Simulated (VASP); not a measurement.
# Ga2O3 (C2/m) in VASP: single point with LDA

Aim: the single point of Ga2O3 with LDA.

Everything below comes from runs of VASP 6.6.1. Logs are shortened: lines on timing, memory, paths and dates and some standing lists are left out, and cuts for length are marked.

**1. The cell of the first run**

It takes space group C2/m (No. 12, monoclinic). Conventional cell: a = 12.214 Å, b = 3.037 Å, c = 5.798 Å, α = 90.00°, β = 103.83°, γ = 90.00°. Within 2.4 Å of Ga (site symmetry m) lie 4 O at 1.83 to 1.86 Å. Within 2.6 Å of Ga (site symmetry m) lie 6 O at 1.94 to 2.07 Å. Within 2.4 Å of O (site symmetry m) lie 3 Ga at 1.83 to 1.94 Å. O (site symmetry m) has 4 Ga at 1.86 to 2.07 Å within 2.5 Å. O (site symmetry m) has 3 Ga at 1.83 to 1.94 Å within 2.4 Å.

**2. Single point, LDA**

Input file INCAR:

```
PREC     = Accurate       # precision mode
ENCUT    = 520            # plane-wave cutoff, eV
EDIFF    = 1E-6           # SCF threshold, eV
ISMEAR   = 0              # smearing method
SIGMA    = 0.1            # smearing width, eV
LREAL    = False          # projectors in reciprocal space
LASPH    = True           # aspherical terms in the spheres
NELM     = 100            # most SCF steps
ALGO     = Normal         # electronic algorithm
ISIF     = 2              # what is computed and relaxed
LWAVE    = False          # write WAVECAR
LCHARG   = False          # write CHGCAR
GGA      = CA             # functional
NBANDS   = 55             # bands
```

Input file KPOINTS:

```
regular mesh
0
Gamma
  6 6 4
```

Input file POSCAR:

```
Ga2O3
1.0
    6.1070000000     -1.5185500000      0.0000000000
    6.1070000000      1.5185500000      0.0000000000
   -1.3859889000      0.0000000000      5.6300087400
Ga O
4 6
Direct
    0.0905000000      0.0905000000      0.7946000000
    0.9095000000      0.9095000000      0.2054000000
    0.6586600000      0.6586600000      0.3140200000
    0.3413400000      0.3413400000      0.6859800000
    0.1645000000      0.1645000000      0.1098000000
    0.8355000000      0.8355000000      0.8902000000
    0.1733000000      0.1733000000      0.5632000000
    0.8267000000      0.8267000000      0.4368000000
    0.4959000000      0.4959000000      0.2566000000
    0.5041000000      0.5041000000      0.7434000000
```

Potentials or basis: VASP PAW LDA potentials, release 64 (Ga_d, O).

Run with:

```console
$ cat potpaw_LDA.64/Ga_d/POTCAR potpaw_LDA.64/O/POTCAR > POTCAR
$ mpirun -np 1 vasp_std > vasp.out
```

OUTCAR:

```text
PREC = Accurate
   ENCUT = 520
   EDIFF = 1E-6
   ISMEAR = 0
   LREAL = False
   LASPH = True
   NELM = 100
   ISIF = 2
   GGA = CA

 ion  position               nearest neighbor table
   1  0.090  0.090  0.795-  10 1.83  10 1.83   5 1.83   7 1.86
   2  0.910  0.910  0.205-   9 1.83   9 1.83   6 1.83   8 1.86
   3  0.659  0.659  0.314-   9 1.94   5 1.94   5 1.94   8 2.01   7 2.07   7 2.07
   4  0.341  0.341  0.686-  10 1.94   6 1.94   6 1.94   7 2.01   8 2.07   8 2.07
   5  0.164  0.164  0.110-   1 1.83   3 1.94   3 1.94
   6  0.836  0.836  0.890-   2 1.83   4 1.94   4 1.94
   7  0.173  0.173  0.563-   1 1.86   4 2.01   3 2.07   3 2.07
   8  0.827  0.827  0.437-   2 1.86   3 2.01   4 2.07   4 2.07
   9  0.496  0.496  0.257-   2 1.83   2 1.83   3 1.94
  10  0.504  0.504  0.743-   1 1.83   1 1.83   4 1.94

  LATTYP: Found a base centered monoclinic cell.
 ALAT       =    12.2140000000
 B/A-ratio  =     0.2486572785
 C/A-ratio  =     0.4747093502
 COS(beta)  =    -0.2390419102

  Lattice vectors:

 A1 = (   6.1070000000,  -1.5185500000,   0.0000000000)
 A2 = (   6.1070000000,   1.5185500000,   0.0000000000)
 A3 = (  -1.3859889000,   0.0000000000,   5.6300087400)

Analysis of symmetry for initial positions (statically):
=====================================================================
 Subroutine PRICEL returns:
 Original cell was already a primitive cell.

 Routine SETGRP: Setting up the symmetry group for a
 base centered monoclinic supercell.

 Subroutine GETGRP returns: Found  4 space group operations
 (whereof  4 operations were pure point group operations)
 out of a pool of  4 trial point group operations.

The static configuration has the point symmetry C_2h.

Analysis of symmetry for dynamics (positions and initial velocities):
=====================================================================
 Subroutine PRICEL returns:
 Original cell was already a primitive cell.

 Routine SETGRP: Setting up the symmetry group for a
 base centered monoclinic supercell.

 Subroutine GETGRP returns: Found  4 space group operations
 (whereof  4 operations were pure point group operations)
 out of a pool of  4 trial point group operations.

The dynamic configuration has the point symmetry C_2h.

 Subroutine INISYM returns: Found  4 space group operations
 (whereof  4 operations are pure point group operations),
 and found     1 'primitive' translations

----------------------------------------------------------------------------------------

                                     Primitive cell

  volume of cell :     104.4230

  direct lattice vectors                    reciprocal lattice vectors
     6.107000000 -1.518550000  0.000000000     0.081873260 -0.329261467  0.020155462
     6.107000000  1.518550000  0.000000000     0.081873260  0.329261467  0.020155462
    -1.385988900  0.000000000  5.630008740     0.000000000  0.000000000  0.177619618

  length of vectors
     6.292967750  6.292967750  5.798100003     0.339886138  0.339886138  0.177619618

  position of ions in fractional coordinates (direct lattice)
     0.090500000  0.090500000  0.794600000
     0.909500000  0.909500000  0.205400000
     0.658660000  0.658660000  0.314020000
     0.341340000  0.341340000  0.685980000
     0.164500000  0.164500000  0.109800000
     0.835500000  0.835500000  0.890200000
     0.173300000  0.173300000  0.563200000
     0.826700000  0.826700000  0.436800000
     0.495900000  0.495900000  0.256600000
     0.504100000  0.504100000  0.743400000

  ion indices of the primitive-cell ions
   primitive index   ion index
                 1           1
                 2           2
                 3           3
                 4           4
                 5           5
                 6           6
                 7           7
                 8           8
                 9           9
                10          10

----------------------------------------------------------------------------------------

 KPOINTS: regular mesh

Automatic generation of k-mesh.
 Grid dimensions read from file:
 generate k-points for:    6    6    4

 Generating k-lattice:

  Cartesian coordinates                     Fractional coordinates (reciprocal lattice)
     0.013645543 -0.054876911  0.003359244     0.166666667 -0.000000000  0.000000000
     0.013645543  0.054876911  0.003359244    -0.000000000  0.166666667  0.000000000
     0.000000000  0.000000000  0.044404904     0.000000000  0.000000000  0.250000000

  Length of vectors
     0.056647690  0.056647690  0.044404904

  Shift w.r.t. Gamma in fractional coordinates (k-lattice)
     0.000000000  0.000000000  0.000000000

 Subroutine IBZKPT returns following result:
 ===========================================

 Found     47 irreducible k-points:

 Following reciprocal coordinates:
            Coordinates               Weight
  0.000000  0.000000  0.000000      1.000000
  0.166667  0.000000  0.000000      4.000000
  0.333333  0.000000  0.000000      4.000000
  0.500000  0.000000 -0.000000      2.000000
  0.166667  0.166667  0.000000      2.000000
  0.333333  0.166667 -0.000000      4.000000
[... 16 lines left out ...]
 -0.333333  0.166667  0.250000      4.000000
 -0.166667  0.166667  0.250000      4.000000
 [... further k-points ...]
   k-points           NKPTS =     47   k-points in BZ     NKDIM =     47   number of bands    NBANDS=     55
   number of dos      NEDOS =    301   number of ions     NIONS =     10
   total plane-waves  NPLWV = 110592
   dimension x,y,z NGX =    48 NGY =   48 NGZ =   48
   dimension x,y,z NGXF=    96 NGYF=   96 NGZF=   96
   ions per type =               4   6
   NGX,Y,Z   is equivalent  to a cutoff of  12.68, 12.68, 13.76 a.u.
   NGXF,Y,Z  is equivalent  to a cutoff of  25.36, 25.36, 27.53 a.u.
 SYSTEM =  unknown system
   PREC   = accura    normal or accurate (medium, high low for compatibility)
   ISTART =      0    job   : 0-new  1-cont  2-samecut
   ICHARG =      2    charge: 1-file 2-atom 10-const
   ISPIN  =      1    spin polarized calculation?
   LNONCOLLINEAR =      F non collinear calculations
   LSORBIT =      F    spin-orbit coupling
   LASPH  =      T    aspherical Exc in radial PAW
   ENCUT  =  520.0 eV  38.22 Ry    6.18 a.u.  11.70 11.70 10.78*2*pi/ulx,y,z
   NELM   =    100;   NELMIN=  2; NELMDL= -5     # of ELM steps
   EDIFF  = 0.1E-05   stopping-criterion for ELM
   LREAL  =      F    real-space projection
   EDIFFG = 0.1E-04   stopping-criterion for IOM
   NSW    =      0    number of steps for IOM
   IBRION =     -1    ionic relax: 0-MD 1-quasi-New 2-CG
   NFREE  =      0    steps in history (QN), initial steepest desc. (CG)
   ISIF   =      2    stress and relaxation
   ISYM   =      2    0-nonsym 1-usesym 2-fastsym
   POTIM  = 0.5000    time-step for ionic-motion
   TEBEG  =    0.0;   TEEND  =   0.0 temperature during run
   PSTRESS=    0.0 pullay stress
   NELECT =      88.0000    total number of electrons
   NUPDOWN=      -1.0000    fix difference up-down
   EMIN   =  10.00;   EMAX   =-10.00  energy-range for DOS
   EFERMI =   0.00;   METHOD = LEGACY
   ISMEAR =     0;   SIGMA  =   0.10  broadening in eV -4-tet -1-fermi 0-gaus
   EFERMI_NEDOS =   21; number of points for ismear=-14 and -15
   IALGO  =     38    algorithm
   IMIX   =      4    mixing-type and parameters
     AMIX     =   0.40;   BMIX     =  1.00
     AMIX_MAG =   1.60;   BMIX_MAG =  1.00
  volume/ion in A,a.u.               =      10.44        70.47
  Fermi-wavevector in a.u.,A,eV,Ry     =   1.546335  2.922150 32.533613  2.391153
  Thomas-Fermi vector in A             =   2.651586
   LORBIT       =      0    0 simple, 1 ext, 2 COOP (PROOUT), +10 PAW based schemes
   GGA     = CA    functional components
   LHFCALC =     F    Hartree Fock is set to
   AEXX    =    0.0000 exact exchange contribution
   IVDW    =     0    specifies the selected vdW correction
   LEPSILON=     F    determine dielectric tensor
   LRPA    =     F    only Hartree local field effects (RPA)
 non-spin polarized calculation
 Gauss-broadening in eV      SIGMA  =   0.10
  energy-cutoff  :      520.00
  volume of cell :      104.42
 maximum number of plane-waves:      2846
   NGX = 23   NGY = 23   NGZ = 21

 number of electron      88.0000020 magnetization

 Free energy of the ion-electron system (eV)
  ---------------------------------------------------
  ext. energy  EPLUGINS =         0.00000000
  ---------------------------------------------------
  free energy    TOTEN  =       -68.22241969 eV

  energy without entropy =      -68.22241969  energy(sigma->0) =      -68.22241969

 E-fermi :   4.0727     XC(G=0): -12.2167

 val. band max:        3.6163073824   @ k =   0.5000   0.5000   0.5000
 cond. band min:       5.9581283467   @ k =   0.0000   0.0000   0.0000
 fundamental gap:      2.3418209644
 Fermi energy:         4.0727053330

 k-point     1 :       0.0000    0.0000    0.0000
  band No.  band energies     occupation
      1     -15.1319      2.00000
      2     -13.9175      2.00000
      3     -13.8832      2.00000
      4     -13.7705      2.00000
      5     -13.2654      2.00000
      6     -13.2592      2.00000
[... 47 lines left out ...]
     54      15.7385      0.00000
     55      16.0609      0.00000

 k-point     2 :       0.1667    0.0000    0.0000
  band No.  band energies     occupation
      1     -14.9105      2.00000
      2     -13.8781      2.00000
      3     -13.8310      2.00000
      4     -13.6344      2.00000
      5     -13.2761      2.00000
      6     -13.2639      2.00000
[... 47 lines left out ...]
     54      14.6008      0.00000
     55      14.6589      0.00000

 k-point     3 :       0.3333    0.0000    0.0000
  band No.  band energies     occupation
      1     -14.3673      2.00000
      2     -13.7823      2.00000
      3     -13.6716      2.00000
      4     -13.5140      2.00000
      5     -13.2792      2.00000
      6     -13.2716      2.00000
[... 1152 lines left out ...]
 k-point    23 :      -0.3333    0.1667    0.2500
  band No.  band energies     occupation
      1     -13.8945      2.00000
      2     -13.7298      2.00000
      3     -13.6431      2.00000
      4     -13.5540      2.00000
      5     -13.3019      2.00000
      6     -13.2850      2.00000
[... 47 lines left out ...]
     54      15.1519      0.00000
     55      15.5401      0.00000

 k-point    24 :      -0.1667    0.1667    0.2500
  band No.  band energies     occupation
      1     -14.3275      2.00000
      2     -13.7868      2.00000
      3     -13.6764      2.00000
      4     -13.5044      2.00000
      5     -13.3392      2.00000
      6     -13.2600      2.00000
[... 47 lines left out ...]
     54      14.5329      0.00000
     55      15.1917      0.00000

 [... further k-points ...]
[... 5 lines left out ...]
  --------------------------------------------------------------------------------------
  -------------------------------------------------------------------------------------
  Total       -1.4459333     -1.3556743     -1.8049644      0.0000000      0.0000000      0.0113017
  in kB      -22.1851699    -20.8003128    -27.6938374      0.0000000      0.0000000      0.1734034
  external PRESSURE =     -23.5597734 kB  Pullay stress =       0.0000000 kB

 VOLUME and BASIS-vectors are now :
 -----------------------------------------------------------------------------
  energy-cutoff  :      520.00
  volume of cell :      104.42
      direct lattice vectors                 reciprocal lattice vectors
     6.107000000 -1.518550000  0.000000000     0.081873260 -0.329261467  0.020155462
     6.107000000  1.518550000  0.000000000     0.081873260  0.329261467  0.020155462
    -1.385988900  0.000000000  5.630008740     0.000000000  0.000000000  0.177619618

 POSITION                                       TOTAL-FORCE (eV/Angst)
 -----------------------------------------------------------------------------------
      0.00406      0.00000      4.47360         0.046059      0.000000      0.052875
     10.82395      0.00000      1.15640        -0.046059      0.000000     -0.052875
      7.60965      0.00000      1.76794        -0.015641      0.000000      0.050561
      3.21837      0.00000      3.86207         0.015641      0.000000     -0.050561
      1.85702      0.00000      0.61817        -0.020122      0.000000     -0.027226
      8.97099      0.00000      5.01183         0.020122      0.000000      0.027226
      1.33610      0.00000      3.17082         0.054653      0.000000     -0.063239
      9.49191      0.00000      2.45919        -0.054653      0.000000      0.063239
      5.70128      0.00000      1.44466         0.096921      0.000000      0.007512
      5.12673      0.00000      4.18535        -0.096921      0.000000     -0.007512
 -----------------------------------------------------------------------------------
    total drift:                                0.000000      0.000000      0.000000

  FREE ENERGIE OF THE ION-ELECTRON SYSTEM (eV)
  ---------------------------------------------------
  free  energy   TOTEN  =       -68.2224196885 eV

  energy  without entropy=      -68.2224196884  energy(sigma->0) =      -68.22241969
```

It took 6.2 min on 1 thread of Intel Xeon Platinum 8488C (Sapphire Rapids), shared host; peak memory 0.37 GiB.

Results:

```
Free energy            : -68.2224 eV
Pressure               : -2.4 GPa
Largest force          : 0.097 eV/Å
Band gap on the k mesh : 2.34 eV (least direct gap 2.36 eV)
```

Forces in eV/Å, atoms in the order of the input:
```
Ga   0.046  0.000  0.053
Ga  -0.046  0.000 -0.053
Ga  -0.016  0.000  0.051
Ga   0.016  0.000 -0.051
O   -0.020  0.000 -0.027
O    0.020  0.000  0.027
O    0.055  0.000 -0.063
O   -0.055  0.000  0.063
O    0.097  0.000  0.008
O   -0.097  0.000 -0.008
```

Stress tensor (GPa, compression positive):
```
-2.22  0.00  0.02
 0.00 -2.08  0.00
 0.02  0.00 -2.77
```

Levels at points of the mesh, in eV from the valence-band top:
| k point | band 40 | band 41 | band 42 | band 43 | band 44 | band 45 | band 46 | band 47 | band 48 | band 49 |
| --- | --- | --- | --- | --- | --- | --- | --- | --- | --- | --- |
| (0.00, 0.00, 0.00) | -0.69 | -0.67 | -0.48 | -0.28 | -0.02 | 2.34 | 5.56 | 6.54 | 6.63 | 7.60 |
| (0.50, 0.00, 0.00) | -1.31 | -0.78 | -0.73 | -0.47 | -0.11 | 5.47 | 6.38 | 7.10 | 7.32 | 7.89 |
| (0.50, 0.50, 0.00) | -1.10 | -0.68 | -0.68 | -0.42 | -0.15 | 4.48 | 4.74 | 5.61 | 6.45 | 7.81 |
| (0.00, 0.00, 0.50) | -1.44 | -0.67 | -0.64 | -0.51 | -0.30 | 4.70 | 4.81 | 6.61 | 7.05 | 7.59 |
| (0.50, 0.00, 0.50) | -1.26 | -1.13 | -1.06 | -0.75 | -0.65 | 6.76 | 6.79 | 7.68 | 7.87 | 8.28 |
| (0.50, 0.50, 0.50) | -0.72 | -0.65 | -0.62 | -0.60 | 0.00 | 5.10 | 5.21 | 6.15 | 6.42 | 6.77 |
